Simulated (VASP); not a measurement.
# Ga2AgSe4 in VASP: further runs

The runs below take Ga2AgSe4 through single point, with PBE.

Everything below comes from runs of VASP 6.6.1. Logs are shortened: lines on timing, memory, paths and dates and some standing lists are left out, and cuts for length are marked.

### 1 The cell of the first run

The typed cell holds 7 atoms: a = 6.056 Å, b = 6.056 Å, c = 6.983 Å, α = 64.30°, β = 64.30°, γ = 90.00°.

### 2 Single point, PBE

The input, INCAR:

```
SYSTEM = Ga2AgSe4
PREC = Accurate
ENCUT = 400
EDIFF = 1E-6
ISMEAR = 1
SIGMA = 0.15
LREAL = .FALSE.
LASPH = .TRUE.
NELM = 120
ALGO = Normal
ISIF = 2
LWAVE = .FALSE.
LCHARG = .FALSE.
GGA = PE
NBANDS = 40
GGA_COMPAT = .FALSE.
```

The input, KPOINTS:

```
regular mesh
0
G
  3 3 3
  0 0 0
```

The input, POSCAR:

```
Ga2AgSe4
1.0
    0.0000000000      6.0557570000     -0.0000002700
    6.0557570000      0.0000000000     -0.0000002700
    3.0278782500      3.0278782500     -5.5153722700
Ag Ga Se
1 2 4
Direct
    0.0002836492      0.0026485064     -0.0031004255
    0.5004533105      0.5026664112     -0.0033642826
    0.2504362354      0.7526315843      0.4966712300
    0.3877269963      0.4021245357      0.7382418788
    0.6008331563      0.1315303094      0.2552646917
    0.8716102470      0.8615834246      0.7382853473
    0.1414657920      0.6153044880      0.2551597112
```

Potentials or basis: VASP PAW PBE potentials, release 64 (Ag, Ga_d, Se).

Launch:

```sh
cat potpaw_PBE.64/Ag/POTCAR potpaw_PBE.64/Ga_d/POTCAR potpaw_PBE.64/Se/POTCAR > POTCAR
mpirun -np 1 vasp_std > vasp.out
```

OUTCAR:

```text
SYSTEM = Ga2AgSe4
   PREC = Accurate
   ENCUT = 400
   EDIFF = 1E-6
   ISMEAR = 1
   LREAL = .FALSE.
   LASPH = .TRUE.
   NELM = 120
   ISIF = 2
   GGA = PE

 ion  position               nearest neighbor table
   1  0.000  0.003  0.997-   5 2.67   7 2.67   4 2.67   6 2.68
   2  0.500  0.503  0.997-   4 2.47   6 2.47   5 2.47   7 2.47
   3  0.250  0.753  0.497-   7 2.48   5 2.48   4 2.48   6 2.48
   4  0.388  0.402  0.738-   2 2.47   3 2.48   1 2.67
   5  0.601  0.132  0.255-   2 2.47   3 2.48   1 2.67
   6  0.872  0.862  0.738-   2 2.47   3 2.48   1 2.68
   7  0.141  0.615  0.255-   2 2.47   3 2.48   1 2.67

  LATTYP: Found a body centered tetragonal cell.
 ALAT       =     6.0557570000
 C/A-ratio  =     1.8215301572

  Lattice vectors:

 A1 = (  -3.0278782500,   3.0278787500,   5.5153720000)
 A2 = (   3.0278787500,  -3.0278782500,   5.5153720000)
 A3 = (   3.0278782500,   3.0278782500,  -5.5153722700)

Analysis of symmetry for initial positions (statically):
=====================================================================
 Subroutine PRICEL returns:
 Original cell was already a primitive cell.

 Routine SETGRP: Setting up the symmetry group for a
 body centered tetragonal supercell.

 Subroutine GETGRP returns: Found  1 space group operations
 (whereof  1 operations were pure point group operations)
 out of a pool of 16 trial point group operations.

The static configuration has the point symmetry C_1 .

Analysis of symmetry for dynamics (positions and initial velocities):
=====================================================================
 Subroutine PRICEL returns:
 Original cell was already a primitive cell.

 Routine SETGRP: Setting up the symmetry group for a
 body centered tetragonal supercell.

 Subroutine GETGRP returns: Found  1 space group operations
 (whereof  1 operations were pure point group operations)
 out of a pool of 16 trial point group operations.

The dynamic configuration has the point symmetry C_1 .

 Subroutine INISYM returns: Found  1 space group operations
 (whereof  1 operations are pure point group operations),
 and found     1 'primitive' translations

----------------------------------------------------------------------------------------

                                     Primitive cell
[... 83 lines left out ...]
   ICHARG =      2    charge: 1-file 2-atom 10-const
   ISPIN  =      1    spin polarized calculation?
   LNONCOLLINEAR =      F non collinear calculations
   LSORBIT =      F    spin-orbit coupling
   LASPH  =      T    aspherical Exc in radial PAW
   ENCUT  =  400.0 eV  29.40 Ry    5.42 a.u.   9.88  9.88 11.39*2*pi/ulx,y,z
   NELM   =    120;   NELMIN=  2; NELMDL= -5     # of ELM steps
   EDIFF  = 0.1E-05   stopping-criterion for ELM
   LREAL  =      F    real-space projection
[... 7 lines left out ...]
   TEBEG  =    0.0;   TEEND  =   0.0 temperature during run
   PSTRESS=    0.0 pullay stress
   NELECT =      61.0000    total number of electrons
   NUPDOWN=      -1.0000    fix difference up-down
   EMIN   =  10.00;   EMAX   =-10.00  energy-range for DOS
   EFERMI =   0.00;   METHOD = LEGACY
   ISMEAR =     1;   SIGMA  =   0.15  broadening in eV -4-tet -1-fermi 0-gaus
   EFERMI_NEDOS =   21; number of points for ismear=-14 and -15
   IALGO  =     38    algorithm
   IMIX   =      4    mixing-type and parameters
     AMIX     =   0.40;   BMIX     =  1.00
     AMIX_MAG =   1.60;   BMIX_MAG =  1.00
  volume/ion in A,a.u.               =      28.89       194.99
  Fermi-wavevector in a.u.,A,eV,Ry     =   1.097861  2.074657 16.399100  1.205300
  Thomas-Fermi vector in A             =   2.234229
   LORBIT       =      0    0 simple, 1 ext, 2 COOP (PROOUT), +10 PAW based schemes
   GGA     = PE    functional components
   LHFCALC =     F    Hartree Fock is set to
   AEXX    =    0.0000 exact exchange contribution
   IVDW    =     0    specifies the selected vdW correction
   LEPSILON=     F    determine dielectric tensor
   LRPA    =     F    only Hartree local field effects (RPA)
 non-spin polarized calculation
 Methfessel and Paxton  Order N= 1 SIGMA  =   0.15
  energy-cutoff  :      400.00
  volume of cell :      202.26
 maximum number of plane-waves:      3689
   NGX = 19   NGY = 19   NGZ = 23

 number of electron      61.0000000 magnetization

 Free energy of the ion-electron system (eV)
  ---------------------------------------------------
  ext. energy  EPLUGINS =         0.00000000
  ---------------------------------------------------
  free energy    TOTEN  =       -25.16567487 eV

  energy without entropy =      -25.14119331  energy(sigma->0) =      -25.15751435

 E-fermi :   1.3557     XC(G=0):  -8.5287

 val. band max:        1.3347978921   @ k =  -0.3333   0.3333  -0.3333
 cond. band min:       1.3763246654   @ k =  -0.0000  -0.3333  -0.3333
 fundamental gap:      0.0415267733
 Fermi energy:         1.3557017561

 k-point     1 :       0.0000    0.0000    0.0000
  band No.  band energies     occupation
      1     -13.0741      2.00000
      2     -13.0659      2.00000
      3     -13.0659      2.00000
      4     -12.9621      2.00000
      5     -12.9423      2.00000
      6     -12.9423      2.00000
[... 591 lines left out ...]
     39       7.9178      0.00000
     40       8.1742      0.00000

------------------------ aborting loop because EDIFF is reached ----------------------------------------

  FORCE on cell =-STRESS in cart. coord.  units (eV):
  Direction    XX          YY          ZZ          XY          YZ          ZX
  --------------------------------------------------------------------------------------
  -------------------------------------------------------------------------------------
  Total       -2.4661570     -2.4619637     -3.2691455     -0.0005234      0.0013513      0.0010392
  in kB      -19.5352788    -19.5020625    -25.8960274     -0.0041459      0.0107043      0.0082316
  external PRESSURE =     -21.6444562 kB  Pullay stress =       0.0000000 kB

 VOLUME and BASIS-vectors are now :
 -----------------------------------------------------------------------------
  energy-cutoff  :      400.00
  volume of cell :      202.26
      direct lattice vectors                 reciprocal lattice vectors
     0.000000000  6.055757000 -0.000000270     0.000000004  0.165132125  0.090655709
     6.055757000  0.000000000 -0.000000270     0.165132125  0.000000004  0.090655709
     3.027878250  3.027878250 -5.515372270    -0.000000008 -0.000000008 -0.181311433

 POSITION                                       TOTAL-FORCE (eV/Angst)
 -----------------------------------------------------------------------------------
      3.03453      3.02021     -5.49827        -0.000788     -0.000001      0.001170
      6.06172      6.04832     -5.49682         0.000635      0.000859     -0.000940
      6.06161      3.02044     -2.73933         0.000397      0.000487     -0.000927
      4.67047      4.58329     -4.07168        -0.010088     -0.000908      0.012264
      1.56943      4.41141     -1.40788        -0.000624      0.009780     -0.011492
      7.45298      7.51370     -4.07192         0.009610     -0.000222      0.011904
      4.49873      1.62927     -1.40730         0.000858     -0.009995     -0.011978
 -----------------------------------------------------------------------------------
    total drift:                                0.000292      0.001779     -0.000522

  FREE ENERGIE OF THE ION-ELECTRON SYSTEM (eV)
  ---------------------------------------------------
  free  energy   TOTEN  =       -25.1656748701 eV

  energy  without entropy=      -25.1411933107  energy(sigma->0) =      -25.15751435
```

OSZICAR:

```text
N       E                     dE             d eps       ncg     rms          rms(c)
DAV:   1     0.472871913396E+03    0.47287E+03   -0.22593E+04  1264   0.145E+03
DAV:   2     0.372517160261E+02   -0.43562E+03   -0.41329E+03  1264   0.445E+02
DAV:   3    -0.230630023671E+02   -0.60315E+02   -0.59328E+02  1344   0.126E+02
DAV:   4    -0.259713826804E+02   -0.29084E+01   -0.28944E+01  1456   0.330E+01
DAV:   5    -0.260370788105E+02   -0.65696E-01   -0.65658E-01  1296   0.423E+00    0.782E+00
DAV:   6    -0.251920721839E+02    0.84501E+00   -0.52961E+00  1368   0.267E+01    0.706E+00
DAV:   7    -0.251660857792E+02    0.25986E-01   -0.13335E+00  1280   0.722E+00    0.341E+00
DAV:   8    -0.251642980809E+02    0.17877E-02   -0.12189E-01  1328   0.313E+00    0.118E+00
DAV:   9    -0.251645826689E+02   -0.28459E-03   -0.28434E-02  1456   0.227E+00    0.130E-01
DAV:  10    -0.251652624600E+02   -0.67979E-03   -0.30247E-03  1408   0.544E-01    0.908E-02
DAV:  11    -0.251656230245E+02   -0.36056E-03   -0.83354E-04  1304   0.268E-01    0.382E-02
DAV:  12    -0.251656579974E+02   -0.34973E-04   -0.14479E-04  1400   0.187E-01    0.142E-02
DAV:  13    -0.251656718731E+02   -0.13876E-04   -0.55653E-05  1296   0.757E-02    0.390E-03
DAV:  14    -0.251656744115E+02   -0.25384E-05   -0.11566E-05  1504   0.240E-02    0.320E-03
DAV:  15    -0.251656748701E+02   -0.45857E-06   -0.10595E-06   792   0.174E-02
   1 F= -.25165675E+02 E0= -.25157514E+02  d E =-.244816E-01
```

It took 96 s on 1 thread of Intel Xeon (Emerald Rapids), shared host; peak memory 0.29 GiB.

What came out:

```
Free energy            : -25.1657 eV
Pressure               : -2.2 GPa
Largest force          : 0.016 eV/Å
Band gap on the k mesh : zero (an odd number of electrons rules out a gap without spin polarisation)
```

Forces on the atoms (eV/Å):
```
Ag  -0.001  0.000  0.001
Ga   0.001  0.001 -0.001
Ga   0.000  0.000 -0.001
Se  -0.010 -0.001  0.012
Se  -0.001  0.010 -0.011
Se   0.010  0.000  0.012
Se   0.001 -0.010 -0.012
```

Caveat: the k points lie up to 0.39 Å⁻¹ apart, too coarse for converged energies and pressures of a metal; an odd number of electrons without spin polarisation forces a metal; a magnetic or distorted state may lie lower.

(Part 1 of 2 ends here.)

The gap in the log of VASP goes by the Fermi energy; the results here count the filled bands.